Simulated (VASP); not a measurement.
# Ge (I4_1/amd) in VASP: single point with r2SCAN

Aim: the single point of Ge with r2SCAN.

Everything below comes from runs of VASP 6.6.1. Logs are shortened: lines on timing, memory, paths and dates and some standing lists are left out, and cuts for length are marked.

### 1 The cell of the first run

It takes space group I4_1/amd (No. 141, tetragonal). The conventional cell has a = 4.073 Å, b = 4.073 Å, c = 5.334 Å, α = 90.00°, β = 90.00°, γ = 90.00°. Within 3.2 Å of Ge (site symmetry -4m2) lie 4 Ge at 2.43 Å.

### 2 Single point, r2SCAN (uniaxial strain along c: -6.0 %)

Input file POSCAR:

```
Ge
1.0
    2.8799885140      2.8799885140      0.0000000000
   -2.8799885140      2.8799885140      0.0000000000
    0.0000000000      0.0000000000      5.3343629619
Ge
4
Direct
    0.5000000000      0.5000000000      0.5000000000
    0.5000000000      0.0000000000      0.2500000000
    0.0000000000      0.0000000000      0.0000000000
    0.0000000000      0.5000000000      0.7500000000
```

Input file INCAR.step1:

```
PREC     = Accurate       # precision mode
ENCUT    = 520            # plane-wave cutoff, eV
ISMEAR   = 0              # smearing method
SIGMA    = 0.02           # smearing width, eV
LREAL    = F              # projectors in reciprocal space
LASPH    = T              # aspherical terms in the spheres
NELM     = 80             # most SCF steps
NBANDS   = 36             # bands
GGA      = PE             # functional
ALGO     = Normal         # electronic algorithm
EDIFF    = 1E-4           # SCF threshold, eV
LWAVE    = T              # write WAVECAR
LCHARG   = F              # write CHGCAR
```

Input file INCAR.step2:

```
PREC     = Accurate       # precision mode
ENCUT    = 520            # plane-wave cutoff, eV
EDIFF    = 1E-7           # SCF threshold, eV
ISMEAR   = 0              # smearing method
SIGMA    = 0.02           # smearing width, eV
LREAL    = F              # projectors in reciprocal space
LASPH    = T              # aspherical terms in the spheres
NELM     = 80             # most SCF steps
ALGO     = Normal         # electronic algorithm
ISIF     = 2              # what is computed and relaxed
LWAVE    = F              # write WAVECAR
LCHARG   = F              # write CHGCAR
METAGGA  = R2SCAN         # meta-GGA
LMIXTAU  = T            
NBANDS   = 36             # bands
ISTART   = 1
```

Input file KPOINTS:

```
regular mesh
0
Gamma
  10 10 6
```

Potentials or basis: VASP PAW PBE potentials, release 64 (Ge_d).

Command:

```bash
cat potpaw_PBE.64/Ge_d/POTCAR > POTCAR
cp INCAR.step1 INCAR
mpirun -np 1 vasp_std > vasp.out
cp INCAR.step2 INCAR
mpirun -np 1 vasp_std > vasp.out
```

OUTCAR:

```text
PREC = Accurate
   ENCUT = 520
   EDIFF = 1E-7
   ISMEAR = 0
   LREAL = F
   LASPH = T
   NELM = 80
   ISIF = 2
   METAGGA = R2SCAN
   ISTART = 1

 ion  position               nearest neighbor table
   1  0.500  0.500  0.500-   2 2.43   4 2.43   2 2.43   4 2.43
   2  0.500  0.000  0.250-   1 2.43   3 2.43   1 2.43   3 2.43
   3  0.000  0.000  0.000-   2 2.43   4 2.43   4 2.43   2 2.43
   4  0.000  0.500  0.750-   1 2.43   3 2.43   3 2.43   1 2.43

  LATTYP: Found a simple tetragonal cell.
 ALAT       =     4.0729188160
 C/A-ratio  =     1.3097150233

  Lattice vectors:

 A1 = (   2.8799885140,   2.8799885140,   0.0000000000)
 A2 = (  -2.8799885140,   2.8799885140,   0.0000000000)
 A3 = (   0.0000000000,   0.0000000000,   5.3343629619)

Analysis of symmetry for initial positions (statically):
=====================================================================
 Subroutine PRICEL returns following result:

  LATTYP: Found a body centered tetragonal cell.
 ALAT       =     4.0729188160
 C/A-ratio  =     1.3097150233

  Lattice vectors:

 A1 = (   0.0000000000,  -2.8799885140,  -2.6671814810)
 A2 = (   0.0000000000,   2.8799885140,  -2.6671814810)
 A3 = (   2.8799885140,   0.0000000000,   2.6671814810)

   2 primitive cells build up your supercell.

 Routine SETGRP: Setting up the symmetry group for a
 simple tetragonal supercell.

 Subroutine GETGRP returns: Found 16 space group operations
 (whereof  8 operations were pure point group operations)
 out of a pool of 16 trial point group operations.

The static configuration has the point symmetry D_2d.
 The point group associated with its full space group is D_4h.

Analysis of symmetry for dynamics (positions and initial velocities):
=====================================================================
 Subroutine PRICEL returns following result:

  LATTYP: Found a body centered tetragonal cell.
 ALAT       =     4.0729188160
 C/A-ratio  =     1.3097150233

  Lattice vectors:

 A1 = (   0.0000000000,  -2.8799885140,  -2.6671814810)
 A2 = (   0.0000000000,   2.8799885140,  -2.6671814810)
 A3 = (   2.8799885140,   0.0000000000,   2.6671814810)

   2 primitive cells build up your supercell.

 Routine SETGRP: Setting up the symmetry group for a
 simple tetragonal supercell.

 Subroutine GETGRP returns: Found 16 space group operations
 (whereof  8 operations were pure point group operations)
 out of a pool of 16 trial point group operations.

The dynamic configuration has the point symmetry D_2d.
 The point group associated with its full space group is D_4h.

 Subroutine INISYM returns: Found 16 space group operations
 (whereof  8 operations are pure point group operations),
 and found     2 'primitive' translations

----------------------------------------------------------------------------------------

                                     Primitive cell

  volume of cell :      44.2450

  direct lattice vectors                    reciprocal lattice vectors
     0.000000000 -2.879988514 -2.667181481     0.173611804 -0.173611804 -0.187463809
     0.000000000  2.879988514 -2.667181481     0.173611804  0.173611804 -0.187463809
     2.879988514  0.000000000  2.667181481     0.347223607  0.000000000  0.000000000

  length of vectors
     3.925326852  3.925326852  3.925326852     0.308909042  0.308909042  0.347223607

  position of ions in fractional coordinates (direct lattice)
     0.000000000  0.000000000  0.000000000
     0.750000000  0.250000000  0.500000000

  ion indices of the primitive-cell ions
   primitive index   ion index
                 1           1
                 2           2

----------------------------------------------------------------------------------------

 KPOINTS: regular mesh

Automatic generation of k-mesh.
 Grid dimensions read from file:
 generate k-points for:   10   10    6

 Generating k-lattice:

  Cartesian coordinates                     Fractional coordinates (reciprocal lattice)
     0.017361180  0.017361180  0.000000000     0.100000000  0.000000000  0.000000000
    -0.017361180  0.017361180  0.000000000     0.000000000  0.100000000  0.000000000
     0.000000000  0.000000000  0.031243968     0.000000000  0.000000000  0.166666667

  Length of vectors
     0.024552417  0.024552417  0.031243968

  Shift w.r.t. Gamma in fractional coordinates (k-lattice)
     0.000000000  0.000000000  0.000000000

 Subroutine IBZKPT returns following result:
 ===========================================

 Found     84 irreducible k-points:

 Following reciprocal coordinates:
            Coordinates               Weight
  0.000000  0.000000  0.000000      1.000000
  0.100000  0.000000  0.000000      4.000000
  0.200000  0.000000  0.000000      4.000000
  0.300000  0.000000  0.000000      4.000000
  0.400000  0.000000  0.000000      4.000000
  0.500000  0.000000  0.000000      2.000000
[... 16 lines left out ...]
  0.100000  0.000000  0.166667      8.000000
  0.200000  0.000000  0.166667      8.000000
 [... further k-points ...]
   k-points           NKPTS =     84   k-points in BZ     NKDIM =     84   number of bands    NBANDS=     36
   number of dos      NEDOS =    301   number of ions     NIONS =      4
   total plane-waves  NPLWV =  36000
   dimension x,y,z NGX =    30 NGY =   30 NGZ =   40
   dimension x,y,z NGXF=    60 NGYF=   60 NGZF=   80
   ions per type =               4
   NGX,Y,Z   is equivalent  to a cutoff of  12.25, 12.25, 12.47 a.u.
   NGXF,Y,Z  is equivalent  to a cutoff of  24.49, 24.49, 24.93 a.u.
 SYSTEM =  unknown system
   PREC   = accura    normal or accurate (medium, high low for compatibility)
   ISTART =      1    job   : 0-new  1-cont  2-samecut
   ICHARG =      0    charge: 1-file 2-atom 10-const
   ISPIN  =      1    spin polarized calculation?
   LNONCOLLINEAR =      F non collinear calculations
   LSORBIT =      F    spin-orbit coupling
   LASPH  =      T    aspherical Exc in radial PAW
   ENCUT  =  520.0 eV  38.22 Ry    6.18 a.u.   7.57  7.57  9.92*2*pi/ulx,y,z
   NELM   =     80;   NELMIN=  2; NELMDL=  0     # of ELM steps
   EDIFF  = 0.1E-06   stopping-criterion for ELM
   LREAL  =      F    real-space projection
   EDIFFG = 0.1E-05   stopping-criterion for IOM
   NSW    =      0    number of steps for IOM
   IBRION =     -1    ionic relax: 0-MD 1-quasi-New 2-CG
   NFREE  =      0    steps in history (QN), initial steepest desc. (CG)
   ISIF   =      2    stress and relaxation
   ISYM   =      2    0-nonsym 1-usesym 2-fastsym
   POTIM  = 0.5000    time-step for ionic-motion
   TEBEG  =    0.0;   TEEND  =   0.0 temperature during run
   PSTRESS=    0.0 pullay stress
   NELECT =      56.0000    total number of electrons
   NUPDOWN=      -1.0000    fix difference up-down
   EMIN   =  10.00;   EMAX   =-10.00  energy-range for DOS
   EFERMI =   0.00;   METHOD = LEGACY
   ISMEAR =     0;   SIGMA  =   0.02  broadening in eV -4-tet -1-fermi 0-gaus
   EFERMI_NEDOS =   21; number of points for ismear=-14 and -15
   IALGO  =     38    algorithm
   IMIX   =      4    mixing-type and parameters
     AMIX     =   0.40;   BMIX     =  1.00
     AMIX_MAG =   1.60;   BMIX_MAG =  1.00
  volume/ion in A,a.u.               =      22.12       149.29
  Fermi-wavevector in a.u.,A,eV,Ry     =   1.405528  2.656063 26.878429  1.975509
  Thomas-Fermi vector in A             =   2.527980
   LORBIT       =      0    0 simple, 1 ext, 2 COOP (PROOUT), +10 PAW based schemes
   METAGGA = R2SCAN    functional components
   LHFCALC =     F    Hartree Fock is set to
   AEXX    =    0.0000 exact exchange contribution
   IVDW    =     0    specifies the selected vdW correction
   LEPSILON=     F    determine dielectric tensor
   LRPA    =     F    only Hartree local field effects (RPA)
 non-spin polarized calculation
 Gauss-broadening in eV      SIGMA  =   0.02
  energy-cutoff  :      520.00
  volume of cell :       88.49
 maximum number of plane-waves:      2409
   NGX = 15   NGY = 15   NGZ = 19

 number of electron      55.9999892 magnetization

 Free energy of the ion-electron system (eV)
  ---------------------------------------------------
  ext. energy  EPLUGINS =         0.00000000
  ---------------------------------------------------
  free energy    TOTEN  =       -55.38391832 eV

  energy without entropy =      -55.38388070  energy(sigma->0) =      -55.38389951

 E-fermi :   5.2742     XC(G=0): -10.9463

 val. band max:        4.9652028826   @ k =   0.1000   0.0000   0.0000
 cond. band min:       5.2742167215   @ k =   0.0000   0.0000   0.1667
 fundamental gap:      0.3090138388
 Fermi energy:         5.2742167199

 k-point     1 :       0.0000    0.0000    0.0000
  band No.  band energies     occupation
      1     -20.5174      2.00000
      2     -20.5174      2.00000
      3     -20.5125      2.00000
      4     -20.4892      2.00000
      5     -20.4892      2.00000
      6     -20.4610      2.00000
[... 28 lines left out ...]
     35      12.1895      0.00000
     36      14.2588      0.00000

 k-point     2 :       0.1000    0.0000    0.0000
  band No.  band energies     occupation
      1     -20.5267      2.00000
      2     -20.5178      2.00000
      3     -20.5147      2.00000
      4     -20.4959      2.00000
      5     -20.4922      2.00000
      6     -20.4518      2.00000
[... 28 lines left out ...]
     35      12.6022      0.00000
     36      13.6494      0.00000

 k-point     3 :       0.2000    0.0000    0.0000
  band No.  band energies     occupation
      1     -20.5422      2.00000
      2     -20.5210      2.00000
      3     -20.5192      2.00000
      4     -20.5062      2.00000
      5     -20.4947      2.00000
      6     -20.4341      2.00000
[... 28 lines left out ...]
     35      12.9393      0.00000
     36      13.5134      0.00000
[... 742 lines left out ...]
 k-point    23 :       0.1000    0.0000    0.1667
  band No.  band energies     occupation
      1     -20.5253      2.00000
      2     -20.5161      2.00000
      3     -20.5154      2.00000
      4     -20.4963      2.00000
      5     -20.4917      2.00000
      6     -20.4490      2.00000
[... 28 lines left out ...]
     35      13.1743      0.00000
     36      13.5737      0.00000

 k-point    24 :       0.2000    0.0000    0.1667
  band No.  band energies     occupation
      1     -20.5405      2.00000
      2     -20.5220      2.00000
      3     -20.5172      2.00000
      4     -20.5050      2.00000
      5     -20.4926      2.00000
      6     -20.4366      2.00000
[... 28 lines left out ...]
     35      12.3122      0.00000
     36      12.7231      0.00000

 [... further k-points ...]

------------------------ aborting loop because EDIFF is reached ----------------------------------------

  FORCE on cell =-STRESS in cart. coord.  units (eV):
  Direction    XX          YY          ZZ          XY          YZ          ZX
  --------------------------------------------------------------------------------------
  -------------------------------------------------------------------------------------
  Total        0.3472192      0.3472192      3.3811222      0.0000000     -0.0000000      0.0000000
  in kB        6.2866642      6.2866642     61.2177518      0.0000000     -0.0000000      0.0000000
  external PRESSURE =      24.5970267 kB  Pullay stress =       0.0000000 kB

 VOLUME and BASIS-vectors are now :
 -----------------------------------------------------------------------------
  energy-cutoff  :      520.00
  volume of cell :       88.49
      direct lattice vectors                 reciprocal lattice vectors
     2.879988514  2.879988514  0.000000000     0.173611804  0.173611804  0.000000000
    -2.879988514  2.879988514  0.000000000    -0.173611804  0.173611804  0.000000000
     0.000000000  0.000000000  5.334362962     0.000000000  0.000000000  0.187463809

 POSITION                                       TOTAL-FORCE (eV/Angst)
 -----------------------------------------------------------------------------------
      0.00000      2.87999      2.66718         0.000000      0.000000      0.000000
      1.43999      1.43999      1.33359        -0.000000     -0.000000      0.000000
      0.00000      0.00000      0.00000        -0.000000      0.000000     -0.000000
     -1.43999      1.43999      4.00077        -0.000000     -0.000000      0.000000
 -----------------------------------------------------------------------------------
    total drift:                               -0.000000      0.000000     -0.000000

  FREE ENERGIE OF THE ION-ELECTRON SYSTEM (eV)
  ---------------------------------------------------
  free  energy   TOTEN  =       -55.3839183164 eV

  energy  without entropy=      -55.3838807037  energy(sigma->0) =      -55.38389951
```

Wall time 7.8 min (1 thread of AMD EPYC 9R45 (Zen 5), shared host); peak memory 0.29 GiB.

What came out:

- Free energy: -55.3839 eV
- Pressure: 2.5 GPa
- Band gap on the k mesh: zero (bands 28 and 29 overlap by 0.15 eV)

Caveat: the cell differs from its parent crystal (uniaxial strain along c: -6.0 %); the stress differs along the axes, from 1 to 6 GPa; semilocal functionals underestimate gaps, and a narrow one can read as zero; the PAW data sets were made with another functional, which shifts forces and pressure a little.

The gap in the log of VASP goes by the Fermi energy; the results here count the filled bands.